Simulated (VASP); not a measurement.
# Fe (Fm-3m) in VASP: settings compared

Aim: see how the results for Fe move with the level of theory and the settings. Levels: PBE, PBE+D3(BJ). Tasks: relaxation of cell and atoms.

All numbers are computed with VASP 6.6.1; they aren't measurements. Logs are shortened: lines on timing, memory, paths and dates and some standing lists are left out, and cuts for length are marked.

**1. The cell of the first run**

The structure is cubic, space group Fm-3m (No. 225). Conventional cell: a = 3.510 Å, b = 3.510 Å, c = 3.510 Å, α = 90.00°, β = 90.00°, γ = 90.00°. Within 3.3 Å of Fe (site symmetry m-3m) lie 12 Fe at 2.48 Å.

**2. Relaxation of cell and atoms, PBE**

File INCAR:

```
SYSTEM = Fe
PREC     = Accurate       ! precision mode
ENCUT    = 600            ! plane-wave cutoff, eV
EDIFF    = 1E-7           ! SCF threshold, eV
ISMEAR   = -1             ! smearing method
SIGMA    = 0.0577         ! smearing width, eV
LREAL    = .False.        ! projectors in reciprocal space
LASPH    = .True.         ! aspherical terms in the spheres
NELM     = 120            ! most SCF steps
ALGO     = Normal         ! electronic algorithm
ISIF     = 3              ! what is computed and relaxed
LWAVE    = .False.        ! write WAVECAR
LCHARG   = .False.        ! write CHGCAR
GGA      = PE             ! functional
IBRION   = 2              ! ionic algorithm
NSW      = 60             ! ionic steps
EDIFFG   = -0.01          ! ionic threshold
GGA_COMPAT= .False.      
NELMIN   = 4
```

File KPOINTS:

```
Automatic mesh
0
Gamma
  9 9 9
  0 0 0
```

File POSCAR:

```
Fe
1.0
    0.0000000000      1.7552300000      1.7552300000
    1.7552300000      0.0000000000      1.7552300000
    1.7552300000      1.7552300000      0.0000000000
Fe
1
Direct
    0.0000000000      0.0000000000      0.0000000000
```

Potentials or basis: VASP PAW PBE potentials, release 64 (Fe).

On the command line:

```sh
cat potpaw_PBE.64/Fe/POTCAR > POTCAR
mpirun -np 1 vasp_std > vasp.out
```

OUTCAR:

```text
SYSTEM = Fe
   PREC = Accurate
   ENCUT = 600
   EDIFF = 1E-7
   ISMEAR = -1
   LREAL = .False.
   LASPH = .True.
   NELM = 120
   ISIF = 3
   GGA = PE
   IBRION = 2
   NSW = 60
   EDIFFG = -0.01
   NELMIN = 4

 ion  position               nearest neighbor table
   1  0.000  0.000  0.000-

  LATTYP: Found a face centered cubic cell.
 ALAT       =     3.5104600000

  Lattice vectors:

 A1 = (   0.0000000000,   1.7552300000,   1.7552300000)
 A2 = (   1.7552300000,   0.0000000000,   1.7552300000)
 A3 = (   1.7552300000,   1.7552300000,   0.0000000000)

Analysis of symmetry for initial positions (statically):
=====================================================================
 Subroutine PRICEL returns:
 Original cell was already a primitive cell.

 Routine SETGRP: Setting up the symmetry group for a
 face centered cubic supercell.

 Subroutine GETGRP returns: Found 48 space group operations
 (whereof 48 operations were pure point group operations)
 out of a pool of 48 trial point group operations.

The static configuration has the point symmetry O_h .

Analysis of symmetry for dynamics (positions and initial velocities):
=====================================================================
 Subroutine PRICEL returns:
 Original cell was already a primitive cell.

 Routine SETGRP: Setting up the symmetry group for a
 face centered cubic supercell.

 Subroutine GETGRP returns: Found 48 space group operations
 (whereof 48 operations were pure point group operations)
 out of a pool of 48 trial point group operations.

The dynamic configuration has the point symmetry O_h .

 Subroutine INISYM returns: Found 48 space group operations
 (whereof 48 operations are pure point group operations),
 and found     1 'primitive' translations

----------------------------------------------------------------------------------------

                                     Primitive cell

  volume of cell :      10.8151

  direct lattice vectors                    reciprocal lattice vectors
     0.000000000  1.755230000  1.755230000    -0.284862952  0.284862952  0.284862952
     1.755230000  0.000000000  1.755230000     0.284862952 -0.284862952  0.284862952
     1.755230000  1.755230000  0.000000000     0.284862952  0.284862952 -0.284862952

  length of vectors
     2.482270071  2.482270071  2.482270071     0.493397107  0.493397107  0.493397107

  position of ions in fractional coordinates (direct lattice)
     0.000000000  0.000000000  0.000000000

  ion indices of the primitive-cell ions
   primitive index   ion index
                 1           1

----------------------------------------------------------------------------------------

 KPOINTS: Automatic mesh

Automatic generation of k-mesh.
 Grid dimensions read from file:
 generate k-points for:    9    9    9

 Generating k-lattice:

  Cartesian coordinates                     Fractional coordinates (reciprocal lattice)
    -0.031651439  0.031651439  0.031651439     0.111111111  0.000000000  0.000000000
     0.031651439 -0.031651439  0.031651439     0.000000000  0.111111111  0.000000000
     0.031651439  0.031651439 -0.031651439     0.000000000  0.000000000  0.111111111

  Length of vectors
     0.054821901  0.054821901  0.054821901

  Shift w.r.t. Gamma in fractional coordinates (k-lattice)
     0.000000000  0.000000000  0.000000000

 Subroutine IBZKPT returns following result:
 ===========================================

 Found     35 irreducible k-points:

 Following reciprocal coordinates:
            Coordinates               Weight
  0.000000  0.000000  0.000000      1.000000
  0.111111  0.000000  0.000000      8.000000
  0.222222  0.000000  0.000000      8.000000
  0.333333  0.000000  0.000000      8.000000
  0.444444  0.000000  0.000000      8.000000
  0.111111  0.111111  0.000000      6.000000
[... 16 lines left out ...]
 -0.333333  0.333333  0.000000     12.000000
  0.444444  0.444444  0.000000      6.000000
 [... further k-points ...]
   k-points           NKPTS =     35   k-points in BZ     NKDIM =     35   number of bands    NBANDS=      8
   number of dos      NEDOS =    301   number of ions     NIONS =      1
   total plane-waves  NPLWV =   8000
   dimension x,y,z NGX =    20 NGY =   20 NGZ =   20
   dimension x,y,z NGXF=    40 NGYF=   40 NGZF=   40
   ions per type =               1
   NGX,Y,Z   is equivalent  to a cutoff of  13.39, 13.39, 13.39 a.u.
   NGXF,Y,Z  is equivalent  to a cutoff of  26.79, 26.79, 26.79 a.u.
 SYSTEM =  Fe
   PREC   = accura    normal or accurate (medium, high low for compatibility)
   ISTART =      0    job   : 0-new  1-cont  2-samecut
   ICHARG =      2    charge: 1-file 2-atom 10-const
   ISPIN  =      1    spin polarized calculation?
   LNONCOLLINEAR =      F non collinear calculations
   LSORBIT =      F    spin-orbit coupling
   LASPH  =      T    aspherical Exc in radial PAW
   ENCUT  =  600.0 eV  44.10 Ry    6.64 a.u.   4.96  4.96  4.96*2*pi/ulx,y,z
   NELM   =    120;   NELMIN=  4; NELMDL= -5     # of ELM steps
   EDIFF  = 0.1E-06   stopping-criterion for ELM
   LREAL  =      F    real-space projection
   EDIFFG = -.1E-01   stopping-criterion for IOM
   NSW    =     60    number of steps for IOM
   IBRION =      2    ionic relax: 0-MD 1-quasi-New 2-CG
   NFREE  =      1    steps in history (QN), initial steepest desc. (CG)
   ISIF   =      3    stress and relaxation
   ISYM   =      2    0-nonsym 1-usesym 2-fastsym
   POTIM  = 0.5000    time-step for ionic-motion
   TEBEG  =    0.0;   TEEND  =   0.0 temperature during run
   PSTRESS=    0.0 pullay stress
   NELECT =       8.0000    total number of electrons
   NUPDOWN=      -1.0000    fix difference up-down
   EMIN   =  10.00;   EMAX   =-10.00  energy-range for DOS
   EFERMI =   0.00;   METHOD = LEGACY
   ISMEAR =    -1;   SIGMA  =   0.06  broadening in eV -4-tet -1-fermi 0-gaus
   EFERMI_NEDOS =   21; number of points for ismear=-14 and -15
   IALGO  =     38    algorithm
   IMIX   =      4    mixing-type and parameters
     AMIX     =   0.40;   BMIX     =  1.00
     AMIX_MAG =   1.60;   BMIX_MAG =  1.00
  volume/ion in A,a.u.               =      10.82        72.98
  Fermi-wavevector in a.u.,A,eV,Ry     =   1.480565  2.797862 29.824958  2.192073
  Thomas-Fermi vector in A             =   2.594583
   LORBIT       =      0    0 simple, 1 ext, 2 COOP (PROOUT), +10 PAW based schemes
   GGA     = PE    functional components
   LHFCALC =     F    Hartree Fock is set to
   AEXX    =    0.0000 exact exchange contribution
   IVDW    =     0    specifies the selected vdW correction
   LEPSILON=     F    determine dielectric tensor
   LRPA    =     F    only Hartree local field effects (RPA)
 conjugate gradient relaxation of ions
 non-spin polarized calculation
  energy-cutoff  :      600.00
  volume of cell :       10.82
 maximum number of plane-waves:       369
   NGX =  9   NGY =  9   NGZ =  9

--------------------------------------- Ionic step        1  -------------------------------------------

 number of electron       7.9999999 magnetization

 Free energy of the ion-electron system (eV)
  ---------------------------------------------------
  ext. energy  EPLUGINS =         0.00000000
  ---------------------------------------------------
  free energy    TOTEN  =        -8.06014367 eV

  energy without entropy =       -8.04414604  energy(sigma->0) =       -8.05214485

------------------------ aborting loop because EDIFF is reached ----------------------------------------

  FORCE on cell =-STRESS in cart. coord.  units (eV):
  Direction    XX          YY          ZZ          XY          YZ          ZX
  --------------------------------------------------------------------------------------
  -------------------------------------------------------------------------------------
  Total       -0.9387508     -0.9387508     -0.9387508      0.0000000     -0.0000000      0.0000000
  in kB     -139.0685048   -139.0685048   -139.0685048      0.0000000     -0.0000000      0.0000000
  external PRESSURE =    -139.0685048 kB  Pullay stress =       0.0000000 kB
[... 90 lines left out ...]
  energy  without entropy=       -8.0726819368  energy(sigma->0) =       -8.07982426

--------------------------------------- Ionic step        4  -------------------------------------------

 number of electron       8.0000004 magnetization

 Free energy of the ion-electron system (eV)
  ---------------------------------------------------
  ext. energy  EPLUGINS =         0.00000000
  ---------------------------------------------------
  free energy    TOTEN  =        -8.08698046 eV

  energy without entropy =       -8.07272802  energy(sigma->0) =       -8.07985424

 E-fermi :   6.8424     XC(G=0): -13.7709

 val. band max:        6.8298869694   @ k =   0.1111   0.1111   0.0000
 cond. band min:       6.8857861809   @ k =  -0.4444   0.3333   0.0000
 fundamental gap:      0.0558992115
 Fermi energy:         6.8424250091

 k-point     1 :       0.0000    0.0000    0.0000
  band No.  band energies     occupation
      1      -2.0309      2.00000
      2       5.1607      2.00000
      3       5.1607      2.00000
      4       5.1607      2.00000
      5       6.7136      1.80615
      6       6.7136      1.80615
      7      30.1318      0.00000
      8      35.6460      0.00000
[... 243 lines left out ...]
 k-point    24 :       0.4444    0.4444    0.0000
  band No.  band energies     occupation
      1       1.8952      2.00000
      2       2.6636      2.00000
      3       7.7161      0.00000
      4       7.9299      0.00000
      5       7.9299      0.00000
      6       9.3726      0.00000
      7      19.4553      0.00000
      8      23.3616      0.00000

 [... further k-points ...]
[... 5 lines left out ...]
  --------------------------------------------------------------------------------------
  -------------------------------------------------------------------------------------
  Total       -0.0018030     -0.0018030     -0.0018030      0.0000000      0.0000000      0.0000000
  in kB       -0.2823560     -0.2823560     -0.2823560      0.0000000      0.0000000      0.0000000
  external PRESSURE =      -0.2823560 kB  Pullay stress =       0.0000000 kB
[... 16 lines left out ...]
  FREE ENERGIE OF THE ION-ELECTRON SYSTEM (eV)
  ---------------------------------------------------
  free  energy   TOTEN  =        -8.0869804576 eV

  energy  without entropy=       -8.0727280185  energy(sigma->0) =       -8.07985424

 reached required accuracy - stopping structural energy minimisation
```

Wall time 9.3 s (1 thread of Intel Xeon Platinum 8488C (Sapphire Rapids), shared host); peak memory 0.13 GiB.

Results:

```
Free energy                            : -8.0870 eV
Relaxed volume                         : 10.23 Å³/atom
Relaxed cell                           : a = 2.437 Å, b = 2.437 Å, c = 2.437 Å, α = 60.00°, β = 60.00°, γ = 60.00°
Space group after relaxing (to 0.05 Å) : Fm-3m (No. 225)
Energy gained by relaxing              : 26.8 meV/atom
Ionic steps                            : 4
Pressure after relaxing                : 0.0 GPa
Band gap on the k mesh                 : zero (band 4 reaches 7.93 eV, above the bottom of band 5 at 6.13 eV)
```

Step by step:
```csv
step,energy change (eV),largest force (eV/Å),pressure (GPa),volume (Å³)
1,0.0000,0.0000,-13.91,10.82
2,0.0413,0.0000,28.90,9.41
3,-0.0268,0.0000,-0.33,10.24
4,-0.0268,0.0000,-0.03,10.23
```

Final structure:
```
CELL_PARAMETERS angstrom
0.00000 1.72304 1.72304
1.72304 0.00000 1.72304
1.72304 1.72304 0.00000
ATOMIC_POSITIONS crystal
Fe 0.00000 0.00000 0.00000
```

Caveat: the run has no spin polarisation.

**3. Relaxation of cell and atoms, PBE+D3(BJ)**

File INCAR:

```
SYSTEM = Fe
ALGO = Normal
EDIFF = 1E-7
EDIFFG = -0.02
ENCUT = 600
GGA = PE
GGA_COMPAT = .FALSE.
IBRION = 2
ISIF = 3
ISMEAR = 1
IVDW = 12
LASPH = .TRUE.
LCHARG = .FALSE.
LREAL = .FALSE.
LWAVE = .FALSE.
NELM = 120
NELMIN = 4
NSW = 60
PREC = Accurate
SIGMA = 0.01
```

File KPOINTS:

```
k-points
0
G
  9 9 9
  0 0 0
```

POSCAR is that of step 2.

Potentials or basis: VASP PAW PBE potentials, release 64 (Fe).

On the command line:

```sh
cat potpaw_PBE.64/Fe/POTCAR > POTCAR
mpirun -np 1 vasp_std > vasp.out
```

Wall time 8.6 s (1 thread of Intel Xeon Platinum 8488C (Sapphire Rapids), shared host); peak memory 0.14 GiB.

The run converged. Its results:

```
Free energy                            : -8.4826 eV
Relaxed volume                         : 10.00 Å³/atom
Relaxed cell                           : a = 2.419 Å, b = 2.419 Å, c = 2.419 Å, α = 60.00°, β = 60.00°, γ = 60.00°
Space group after relaxing (to 0.05 Å) : Fm-3m (No. 225)
Energy gained by relaxing              : 54.4 meV/atom
Ionic steps                            : 4
Pressure after relaxing                : -0.1 GPa
Band gap on the k mesh                 : zero (band 4 reaches 8.22 eV, above the bottom of band 5 at 6.37 eV)
Dispersion energy per atom             : -0.408 eV
```

The path:
| step | energy change (eV) | largest force (eV/Å) | pressure (GPa) | volume (Å³) |
| --- | --- | --- | --- | --- |
| 1 | 0.0000 | 0.0000 | -19.83 | 10.82 |
| 2 | 0.1024 | 0.0000 | 49.15 | 8.85 |
| 3 | -0.0544 | 0.0000 | -0.76 | 10.03 |
| 4 | -0.0544 | 0.0000 | -0.15 | 10.00 |

Final structure:
```
Fe
1.0
     0.00000    1.71025    1.71025
     1.71025    0.00000    1.71025
     1.71025    1.71025    0.00000
Fe
1
Direct
  0.00000 0.00000 0.00000
```

Levels at points of the mesh, in eV from the Fermi level:
```
           k point  band 1  band 2  band 3  band 4  band 5  band 6  band 7  band 8
(0.00, 0.00, 0.00)   -9.05   -1.78   -1.78   -1.78   -0.17   -0.17   23.43   29.11
```

Caveat: the run has no spin polarisation; pairwise dispersion overbinds metals, which lowers pressure and volume. Spin polarisation is off, so any magnetic state and its effect on volume and gap are missing.
